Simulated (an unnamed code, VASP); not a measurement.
PbS: VASP beside the unnamed code

POSCAR

```
PbS
1.0
    0.0000000000      2.9705683244      2.9705683244
    2.9705683244      0.0000000000      2.9705683244
    2.9705683244      2.9705683244      0.0000000000
Pb S
1 1
Direct
    0.0000000000      0.0000000000      0.0000000000
    0.5000000000      0.5000000000      0.5000000000
```

INCAR.step1

```
  PREC = Accurate
  ENCUT = 550
  ISMEAR = 0
  SIGMA = 0.01
  LREAL = False
  LASPH = True
  NELM = 120
  NBANDS = 17
  GGA = PE
  ALGO = Normal
  EDIFF = 1E-5
  LWAVE = True
  LCHARG = False
  GGA_COMPAT = False
```

Contents of INCAR.step2:

```
  PREC = Accurate
  ENCUT = 550
  EDIFF = 1E-6
  ISMEAR = 0
  SIGMA = 0.01
  LREAL = False
  LASPH = True
  NELM = 120
  ALGO = Normal
  ISIF = 2
  LWAVE = False
  LCHARG = False
  METAGGA = R2SCAN
  LMIXTAU = True
  NBANDS = 17
  ISTART = 1
  GGA_COMPAT = False
```

Contents of KPOINTS:

```
Automatic mesh
0
Gamma
  8 8 8
```

Input for the unnamed code:

```yaml
crystal:
  lattice:
    - [0.0, 2.9705683244, 2.9705683244]
    - [2.9705683244, 0.0, 2.9705683244]
    - [2.9705683244, 2.9705683244, 0.0]
  atoms:
    - { symbol: Pb, position: [0.0, 0.0, 0.0] }
    - { symbol: S, position: [0.5, 0.5, 0.5] }
kpoints:
  mp_grid: { grid: [8, 8, 8] }
  band_path:
    path:
      - [0.0, 0.0, 0.0]
      - [0.5, 0.0, 0.5]
      - [0.625, 0.25, 0.625]
      - [0.375, 0.375, 0.75]
      - [0.5, 0.5, 0.5]
      - [0.5, 0.25, 0.75]
      - [0.0, 0.0, 0.5]
    npoints: 1
hamiltonian:
  xc: r2scan
scf:
  occupations: { method: fixed }
  n_extra_bands: 4
output:
  forces: true
  stress: true
  eigenvalues: true
```

Alike in both runs: task single point; functional r2SCAN; k mesh 8 × 8 × 8; no spin polarisation.

|  | VASP | unnamed code |
| --- | --- | --- |
| version | VASP 6.6.1 | unnamed code |
| potentials or method | VASP PAW PBE potentials, release 64 (Pb_d, S) | plane waves, PAW |
| plane-wave cutoff (eV) | 550 | 500 |
| occupations | gaussian, width 0.01 eV | fixed |
| valence electrons in the cell | 20 | 20 |

The unnamed code gave:

| Property | Result |
| --- | --- |
| gap on the k mesh at the Fermi level (eV) | 0.63 |
| pressure (GPa) | 1.0 |

Q: Which values does VASP return?

A: gap on the k mesh at the Fermi level (eV): 0.64; pressure (GPa): 1.0.

VASP's potentials were made for PBE, not for r2SCAN.

Spin-orbit coupling is off throughout.

Time and hardware:

- unnamed code: 1.7 s of wall time on 2 threads of an Intel Xeon Platinum 8488C (Sapphire Rapids), started by `dft run input.yaml --threads 2 --pin off --max-ram 3686MiB --backend cpu --events-out ev --progress --plain --runs-dir out`.

Each run was timed once on a host shared with other jobs, which can slow it. A run may also have computed things that aren't shown. The unnamed code was a development build. These times show the scale of the cost.
